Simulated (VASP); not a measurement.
# Hf (Im-3m) in VASP: a series of runs

The runs below take Hf through single point, relaxation of cell and atoms, with PBE.

Everything below comes from runs of VASP 6.6.1. Logs are shortened: lines on timing, memory, paths and dates and some standing lists are left out, and cuts for length are marked.

## 1. The cell of the first run

The structure is cubic, space group Im-3m (No. 229). Conventional cell: a = 3.547 Å, b = 3.547 Å, c = 3.547 Å, α = 90.00°, β = 90.00°, γ = 90.00°. Hf (site symmetry m-3m) has 14 Hf at 3.07 to 3.55 Å within 4.0 Å.

## 2. Single point, PBE

INCAR reads:

```
PREC = Accurate
ENCUT = 520
EDIFF = 1E-6
ISMEAR = 1
SIGMA = 0.15
LREAL = False
LASPH = True
NELM = 80
ALGO = Normal
ISIF = 2
LWAVE = False
LCHARG = True
GGA = PE
LELF = True
LVHAR = True
NBANDS = 11
```

KPOINTS reads:

```
regular mesh
0
Gamma
  16 16 16
```

POSCAR reads:

```
Hf
1.0
   -1.7735988343      1.7735988343      1.7735988343
    1.7735988343     -1.7735988343      1.7735988343
    1.7735988343      1.7735988343     -1.7735988343
Hf
1
Direct
    0.0000000000      0.0000000000      0.0000000000
```

Potentials or basis: VASP PAW PBE potentials, release 64 (Hf_pv).

Launch:

```sh
$ cat potpaw_PBE.64/Hf_pv/POTCAR > POTCAR
$ mpirun -np 1 vasp_std > vasp.out
```

OUTCAR:

```text
PREC = Accurate
   ENCUT = 520
   EDIFF = 1E-6
   ISMEAR = 1
   LREAL = False
   LASPH = True
   NELM = 80
   ISIF = 2
   GGA = PE

 ion  position               nearest neighbor table
   1  0.000  0.000  0.000-

  LATTYP: Found a body centered cubic cell.
 ALAT       =     3.5471976686

  Lattice vectors:

 A1 = (  -1.7735988343,   1.7735988343,   1.7735988343)
 A2 = (   1.7735988343,  -1.7735988343,   1.7735988343)
 A3 = (   1.7735988343,   1.7735988343,  -1.7735988343)

Analysis of symmetry for initial positions (statically):
=====================================================================
 Subroutine PRICEL returns:
 Original cell was already a primitive cell.

 Routine SETGRP: Setting up the symmetry group for a
 body centered cubic supercell.

 Subroutine GETGRP returns: Found 48 space group operations
[... 9 lines left out ...]

 Routine SETGRP: Setting up the symmetry group for a
 body centered cubic supercell.

 Subroutine GETGRP returns: Found 48 space group operations
[... 11 lines left out ...]
                                     Primitive cell

  volume of cell :      22.3165

  direct lattice vectors                    reciprocal lattice vectors
    -1.773598834  1.773598834  1.773598834     0.000000000  0.281912680  0.281912680
     1.773598834 -1.773598834  1.773598834     0.281912680  0.000000000  0.281912680
     1.773598834  1.773598834 -1.773598834     0.281912680  0.281912680  0.000000000

  length of vectors
     3.071963293  3.071963293  3.071963293     0.398684735  0.398684735  0.398684735

  position of ions in fractional coordinates (direct lattice)
     0.000000000  0.000000000  0.000000000

  ion indices of the primitive-cell ions
   primitive index   ion index
                 1           1

----------------------------------------------------------------------------------------

 KPOINTS: regular mesh

Automatic generation of k-mesh.
 Grid dimensions read from file:
 generate k-points for:   16   16   16

 Generating k-lattice:

  Cartesian coordinates                     Fractional coordinates (reciprocal lattice)
     0.000000000  0.017619542  0.017619542     0.062500000  0.000000000  0.000000000
     0.017619542  0.000000000  0.017619542     0.000000000  0.062500000  0.000000000
     0.017619542  0.017619542  0.000000000     0.000000000  0.000000000  0.062500000

  Length of vectors
     0.024917796  0.024917796  0.024917796

  Shift w.r.t. Gamma in fractional coordinates (k-lattice)
     0.000000000  0.000000000  0.000000000

 Subroutine IBZKPT returns following result:
 ===========================================

 Found    145 irreducible k-points:

 Following reciprocal coordinates:
            Coordinates               Weight
  0.000000  0.000000  0.000000      1.000000
  0.062500  0.000000  0.000000     12.000000
  0.125000  0.000000  0.000000     12.000000
  0.187500  0.000000  0.000000     12.000000
  0.250000  0.000000  0.000000     12.000000
  0.312500  0.000000  0.000000     12.000000
[... 16 lines left out ...]
  0.187500  0.187500  0.000000     24.000000
  0.250000  0.187500  0.000000     48.000000
 [... further k-points ...]
   k-points           NKPTS =    145   k-points in BZ     NKDIM =    145   number of bands    NBANDS=     11
   number of dos      NEDOS =    301   number of ions     NIONS =      1
   total plane-waves  NPLWV =  13824
   dimension x,y,z NGX =    24 NGY =   24 NGZ =   24
   dimension x,y,z NGXF=    48 NGYF=   48 NGZF=   48
   ions per type =               1
   NGX,Y,Z   is equivalent  to a cutoff of  12.99, 12.99, 12.99 a.u.
   NGXF,Y,Z  is equivalent  to a cutoff of  25.98, 25.98, 25.98 a.u.
 SYSTEM =  unknown system
   PREC   = accura    normal or accurate (medium, high low for compatibility)
   ISTART =      0    job   : 0-new  1-cont  2-samecut
   ICHARG =      2    charge: 1-file 2-atom 10-const
   ISPIN  =      1    spin polarized calculation?
   LNONCOLLINEAR =      F non collinear calculations
   LSORBIT =      F    spin-orbit coupling
   LASPH  =      T    aspherical Exc in radial PAW
   ENCUT  =  520.0 eV  38.22 Ry    6.18 a.u.   5.71  5.71  5.71*2*pi/ulx,y,z
   NELM   =     80;   NELMIN=  2; NELMDL= -5     # of ELM steps
   EDIFF  = 0.1E-05   stopping-criterion for ELM
   LREAL  =      F    real-space projection
   EDIFFG = 0.1E-04   stopping-criterion for IOM
   NSW    =      0    number of steps for IOM
   IBRION =     -1    ionic relax: 0-MD 1-quasi-New 2-CG
   NFREE  =      0    steps in history (QN), initial steepest desc. (CG)
   ISIF   =      2    stress and relaxation
   ISYM   =      2    0-nonsym 1-usesym 2-fastsym
   POTIM  = 0.5000    time-step for ionic-motion
   TEBEG  =    0.0;   TEEND  =   0.0 temperature during run
   PSTRESS=    0.0 pullay stress
   NELECT =      10.0000    total number of electrons
   NUPDOWN=      -1.0000    fix difference up-down
   EMIN   =  10.00;   EMAX   =-10.00  energy-range for DOS
   EFERMI =   0.00;   METHOD = LEGACY
   ISMEAR =     1;   SIGMA  =   0.15  broadening in eV -4-tet -1-fermi 0-gaus
   EFERMI_NEDOS =   21; number of points for ismear=-14 and -15
   IALGO  =     38    algorithm
   IMIX   =      4    mixing-type and parameters
     AMIX     =   0.40;   BMIX     =  1.00
     AMIX_MAG =   1.60;   BMIX_MAG =  1.00
  volume/ion in A,a.u.               =      22.32       150.60
  Fermi-wavevector in a.u.,A,eV,Ry     =   1.252755  2.367363 21.352913  1.569395
  Thomas-Fermi vector in A             =   2.386640
   LORBIT       =      0    0 simple, 1 ext, 2 COOP (PROOUT), +10 PAW based schemes
   GGA     = PE    functional components
   LHFCALC =     F    Hartree Fock is set to
   AEXX    =    0.0000 exact exchange contribution
   IVDW    =     0    specifies the selected vdW correction
   LEPSILON=     F    determine dielectric tensor
   LRPA    =     F    only Hartree local field effects (RPA)
 non-spin polarized calculation
 Methfessel and Paxton  Order N= 1 SIGMA  =   0.15
  energy-cutoff  :      520.00
  volume of cell :       22.32
 maximum number of plane-waves:       616
   NGX = 11   NGY = 11   NGZ = 11

 number of electron      10.0000001 magnetization

 Free energy of the ion-electron system (eV)
  ---------------------------------------------------
  ext. energy  EPLUGINS =         0.00000000
  ---------------------------------------------------
  free energy    TOTEN  =        -9.74418245 eV

  energy without entropy =       -9.74751822  energy(sigma->0) =       -9.74529437

 E-fermi :   4.5896     XC(G=0): -11.2941

 val. band max:        4.5770883065   @ k =   0.2500   0.2500   0.0000
 cond. band min:       4.6129255510   @ k =   0.3125   0.0000   0.0000
 fundamental gap:      0.0358372445
 Fermi energy:         4.5896312814

 k-point     1 :       0.0000    0.0000    0.0000
  band No.  band energies     occupation
      1     -25.2298      2.00000
      2     -25.2298      2.00000
      3     -25.2298      2.00000
      4      -2.4524      2.00000
      5       6.1252     -0.00000
      6       6.1252     -0.00000
      7       6.1252     -0.00000
      8       8.9121      0.00000
      9       8.9121      0.00000
     10      17.8889      0.00000
     11      17.8889      0.00000

 k-point     2 :       0.0625    0.0000    0.0000
  band No.  band energies     occupation
      1     -25.2635      2.00000
      2     -25.2403      2.00000
      3     -25.2300      2.00000
      4      -2.3072      2.00000
      5       6.0218     -0.00000
      6       6.0859     -0.00000
      7       6.2679     -0.00000
      8       8.7427      0.00000
      9       8.9099      0.00000
     10      17.8709      0.00000
     11      18.0294      0.00000

 k-point     3 :       0.1250    0.0000    0.0000
  band No.  band energies     occupation
      1     -25.3583      2.00000
      2     -25.2700      2.00000
      3     -25.2303      2.00000
      4      -1.8867      2.00000
      5       5.7446     -0.00000
      6       5.9181     -0.00000
      7       6.6913     -0.00000
      8       8.4321      0.00000
      9       8.9157      0.00000
     10      17.8693      0.00000
     11      18.3590      0.00000

 k-point     4 :       0.1875    0.0000    0.0000
  band No.  band energies     occupation
      1     -25.4972      2.00000
      2     -25.3141      2.00000
      3     -25.2310      2.00000
      4      -1.2388      2.00000
      5       5.3685     -0.00000
      6       5.5635     -0.00000
      7       7.3806     -0.00000
      8       8.2983      0.00000
      9       8.9574      0.00000
     10      17.8670      0.00000
     11      18.5167      0.00000

 k-point     5 :       0.2500    0.0000    0.0000
  band No.  band energies     occupation
      1     -25.6568      2.00000
      2     -25.3657      2.00000
      3     -25.2317      2.00000
      4      -0.4535      2.00000
      5       4.9713     -0.00190
      6       5.1435     -0.00000
      7       8.3085      0.00000
      8       8.4061      0.00000
      9       9.0613      0.00000
     10      17.8594      0.00000
     11      18.0001      0.00000

 k-point     6 :       0.3125    0.0000    0.0000
  band No.  band energies     occupation
      1     -25.8120      2.00000
      2     -25.4167      2.00000
      3     -25.2324      2.00000
      4       0.3179      2.00000
      5       4.6129      0.74064
      6       4.8988     -0.01307
      7       8.6240      0.00000
      8       9.2356      0.00000
      9       9.4267      0.00000
     10      17.0146      0.00000
     11      17.5396      0.00000

 k-point     7 :       0.3750    0.0000    0.0000
  band No.  band energies     occupation
      1     -25.9403      2.00000
      2     -25.4595      2.00000
      3     -25.2331      2.00000
      4       0.8802      2.00000
      5       4.3335      2.03643
      6       5.0157     -0.00044
      7       8.7914      0.00000
      8       9.4577      0.00000
      9      10.6406      0.00000
     10      16.0394      0.00000
     11      16.1451      0.00000

 k-point     8 :       0.4375    0.0000    0.0000
  band No.  band energies     occupation
      1     -26.0246      2.00000
      2     -25.4879      2.00000
      3     -25.2336      2.00000
      4       1.1473      2.00000
      5       4.1573      2.00036
      6       5.4198     -0.00000
      7       8.7979      0.00000
      8       9.6610      0.00000
      9      11.7316      0.00000
     10      15.1568      0.00000
     11      15.3394      0.00000
[... 141 lines left out ...]
 k-point    19 :       0.2500    0.1250   -0.0000
  band No.  band energies     occupation
      1     -25.8205      2.00000
      2     -25.4335      2.00000
      3     -25.2733      2.00000
      4       0.6923      2.00000
      5       4.4740      1.96426
      6       4.7257     -0.02524
      7       8.2654      0.00000
      8       9.5523      0.00000
      9       9.9346      0.00000
     10      16.6916      0.00000
     11      17.8658      0.00000

 k-point    20 :       0.3125    0.1250    0.0000
  band No.  band energies     occupation
      1     -25.9232      2.00000
      2     -25.4881      2.00000
      3     -25.2758      2.00000
      4       1.2877      2.00000
      5       4.2821      2.01355
      6       4.7227     -0.01813
      7       8.5172      0.00000
      8       9.6407      0.00000
      9      11.1197      0.00000
     10      15.5073      0.00000
     11      17.0117      0.00000

 k-point    21 :       0.3750    0.1250    0.0000
  band No.  band energies     occupation
      1     -25.9904      2.00000
      2     -25.5250      2.00000
      3     -25.2771      2.00000
      4       1.5724      2.00000
      5       4.1652      2.00047
      6       5.0172     -0.00042
      7       8.6007      0.00000
      8       9.7804      0.00000
      9      12.1715      0.00000
     10      14.4959      0.00000
     11      16.2305      0.00000

 k-point    22 :       0.4375    0.1250    0.0000
  band No.  band energies     occupation
      1     -26.0137      2.00000
      2     -25.5381      2.00000
      3     -25.2776      2.00000
      4       1.6403      2.00000
      5       4.1229      2.00010
      6       5.2167     -0.00000
      7       8.5620      0.00000
      8       9.8934      0.00000
      9      12.6563      0.00000
     10      14.0437      0.00000
     11      15.9681      0.00000

 k-point    23 :       0.1875    0.1875    0.0000
  band No.  band energies     occupation
      1     -25.7954      2.00000
      2     -25.4282      2.00000
      3     -25.2894      2.00000
      4       0.6862      2.00000
      5       4.4099      2.07069
      6       4.7612     -0.06868
      7       8.1140      0.00000
      8       9.5886      0.00000
      9       9.8860      0.00000
     10      16.8485      0.00000
     11      17.8819      0.00000

 k-point    24 :       0.2500    0.1875    0.0000
  band No.  band energies     occupation
      1     -25.8774      2.00000
      2     -25.4972      2.00000
      3     -25.3002      2.00000
      4       1.4268      2.00000
      5       4.1350      2.00016
      6       4.6354      0.50919
      7       8.3299      0.00000
      8       9.6371      0.00000
      9      11.0647      0.00000
     10      15.6171      0.00000
     11      17.8781      0.00000

 [... further k-points ...]
[... 5 lines left out ...]
  --------------------------------------------------------------------------------------
  -------------------------------------------------------------------------------------
  Total       -0.0887533     -0.0887533     -0.0887533      0.0000000      0.0000000     -0.0000000
  in kB       -6.3719021     -6.3719021     -6.3719021      0.0000000      0.0000000     -0.0000000
  external PRESSURE =      -6.3719021 kB  Pullay stress =       0.0000000 kB

 VOLUME and BASIS-vectors are now :
 -----------------------------------------------------------------------------
  energy-cutoff  :      520.00
  volume of cell :       22.32
      direct lattice vectors                 reciprocal lattice vectors
    -1.773598834  1.773598834  1.773598834     0.000000000  0.281912680  0.281912680
     1.773598834 -1.773598834  1.773598834     0.281912680  0.000000000  0.281912680
     1.773598834  1.773598834 -1.773598834     0.281912680  0.281912680  0.000000000

 POSITION                                       TOTAL-FORCE (eV/Angst)
 -----------------------------------------------------------------------------------
      0.00000      0.00000      0.00000         0.000000     -0.000000      0.000000
 -----------------------------------------------------------------------------------
    total drift:                                0.000000      0.000000      0.000000

  FREE ENERGIE OF THE ION-ELECTRON SYSTEM (eV)
  ---------------------------------------------------
  free  energy   TOTEN  =        -9.7441824452 eV

  energy  without entropy=       -9.7475182163  energy(sigma->0) =       -9.74529437
```

It took 35 s on 1 thread of Intel Xeon 6975P-C, shared host; peak memory 0.16 GiB.

Results:

```yaml
Free_energy: -9.7442 eV
Pressure: -0.6 GPa
Band_gap_on_the_k_mesh: zero (band 5 reaches 6.13 eV, above the bottom of band 6 at 3.85 eV)
```

Levels at points of the mesh, in eV from the Fermi level:
```tsv
k point	band 1	band 2	band 3	band 4	band 5	band 6	band 7	band 8	band 9	band 10
(0.00, 0.00, 0.00)	-29.82	-29.82	-29.82	-7.04	1.54	1.54	1.54	4.32	4.32	13.30
(0.50, 0.00, 0.00)	-30.64	-30.09	-29.82	-3.38	-0.49	1.08	4.15	5.16	7.63	10.22
(0.50, 0.50, 0.50)	-30.40	-30.40	-30.40	-2.58	-2.58	6.80	6.80	6.80	7.25	7.25
```

Caveat: spin-orbit coupling is left out, which moves the levels of the heavy elements.

## 3. Single point, PBE

INCAR reads:

```
SYSTEM = Hf
ALGO     = Normal         ! electronic algorithm
EDIFF    = 1E-6           ! SCF threshold, eV
ENCUT    = 520            ! plane-wave cutoff, eV
GGA      = PE             ! functional
ISIF     = 2              ! what is computed and relaxed
ISMEAR   = -1             ! smearing method
LASPH    = .True.         ! aspherical terms in the spheres
LCHARG   = .True.         ! write CHGCAR
LELF     = .True.         ! ELF
LREAL    = .False.        ! projectors in reciprocal space
LVHAR    = .True.       
LWAVE    = .False.        ! write WAVECAR
NBANDS   = 11             ! bands
NELM     = 80             ! most SCF steps
PREC     = Accurate       ! precision mode
SIGMA    = 0.15           ! smearing width, eV
```

KPOINTS reads:

```
k-points
0
Gamma
  16 16 16
  0 0 0
```

POSCAR is that of step 2.

Potentials or basis: VASP PAW PBE potentials, release 64 (Hf_pv).

Launch:

```sh
$ cat potpaw_PBE.64/Hf_pv/POTCAR > POTCAR
$ mpirun -np 1 vasp_std > vasp.out
```

OUTCAR:

```text
SYSTEM = Hf
   EDIFF = 1E-6
   ENCUT = 520
   GGA = PE
   ISIF = 2
   ISMEAR = -1
   LASPH = .True.
   LREAL = .False.
   NELM = 80
   PREC = Accurate

 ion  position               nearest neighbor table
   1  0.000  0.000  0.000-

  LATTYP: Found a body centered cubic cell.
 ALAT       =     3.5471976686

  Lattice vectors:

 A1 = (  -1.7735988343,   1.7735988343,   1.7735988343)
 A2 = (   1.7735988343,  -1.7735988343,   1.7735988343)
 A3 = (   1.7735988343,   1.7735988343,  -1.7735988343)

Analysis of symmetry for initial positions (statically):
[... 504 lines left out ...]
      4       1.4265      2.00000
      5       4.1347      1.90842
      6       4.6349      0.85197
      7       8.3295      0.00000
      8       9.6367      0.00000
      9      11.0642      0.00000
     10      15.6169      0.00000
     11      17.8789      0.00000

 [... further k-points ...]
[... 5 lines left out ...]
  --------------------------------------------------------------------------------------
  -------------------------------------------------------------------------------------
  Total        0.0287994      0.0287994      0.0287994     -0.0000000     -0.0000000     -0.0000000
  in kB        2.0676080      2.0676080      2.0676080     -0.0000000     -0.0000000     -0.0000000
  external PRESSURE =       2.0676080 kB  Pullay stress =       0.0000000 kB

 VOLUME and BASIS-vectors are now :
 -----------------------------------------------------------------------------
  energy-cutoff  :      520.00
  volume of cell :       22.32
      direct lattice vectors                 reciprocal lattice vectors
    -1.773598834  1.773598834  1.773598834     0.000000000  0.281912680  0.281912680
     1.773598834 -1.773598834  1.773598834     0.281912680  0.000000000  0.281912680
     1.773598834  1.773598834 -1.773598834     0.281912680  0.281912680  0.000000000

 POSITION                                       TOTAL-FORCE (eV/Angst)
 -----------------------------------------------------------------------------------
      0.00000      0.00000      0.00000         0.000000      0.000000      0.000000
 -----------------------------------------------------------------------------------
    total drift:                               -0.000000      0.000000     -0.000000

  FREE ENERGIE OF THE ION-ELECTRON SYSTEM (eV)
  ---------------------------------------------------
  free  energy   TOTEN  =        -9.8147054408 eV

  energy  without entropy=       -9.6729501767  energy(sigma->0) =       -9.74382781
```

Run time: 34 s. Hardware: 1 thread of Intel Xeon 6975P-C, shared host; peak memory 0.16 GiB.

Results:

| Item | Value |
| --- | --- |
| Free energy | -9.8147 eV |
| Pressure | 0.2 GPa |
| Band gap on the k mesh | zero (band 5 reaches 6.12 eV, above the bottom of band 6 at 3.85 eV) |

Caveat: spin-orbit coupling is left out, which moves the levels of the heavy elements.

[end of part 1 of 2]
